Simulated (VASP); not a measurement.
GaN, 4 atoms in the cell. The structure is cubic, space group F-43m (No. 216). The conventional cell has a = 4.549 Å, b = 4.549 Å, c = 4.549 Å, α = 90.00°, β = 90.00°, γ = 90.00°. Within 2.6 Å of Ga (site symmetry -43m) lie 4 N at 1.97 Å. N (site symmetry -43m) has 4 Ga at 1.97 Å within 2.6 Å. 

```yaml
Program: VASP 6.6.1
Task: single point
Functional: PBE
Potentials_or_basis: VASP PAW PBE potentials, release 64 (Ga_d, N)
Cutoff: 600 eV
k_mesh: 8 × 6 × 8
Occupations: gaussian, width 0.02 eV
Spin: no spin polarisation
Dipole_correction: no
Further_INCAR_settings: ALGO = Normal; EDIFF = 1e-06; NBANDS = 26
```

Potentials or basis: VASP PAW PBE potentials, release 64 (Ga_d, N).

Command:

```bash
$ cat potpaw_PBE.64/Ga_d/POTCAR potpaw_PBE.64/N/POTCAR > POTCAR
$ mpirun -np 1 vasp_std > vasp.out
```

Hardware: 1 thread of Intel Xeon 8481C, on a shared host.

Question: Estimate the wall time of this run.

Answer: Wall time 65 s on 1 thread of Intel Xeon 8481C (shared host), peak memory 0.22 GiB. Counts: scf iterations 15, k points 60.
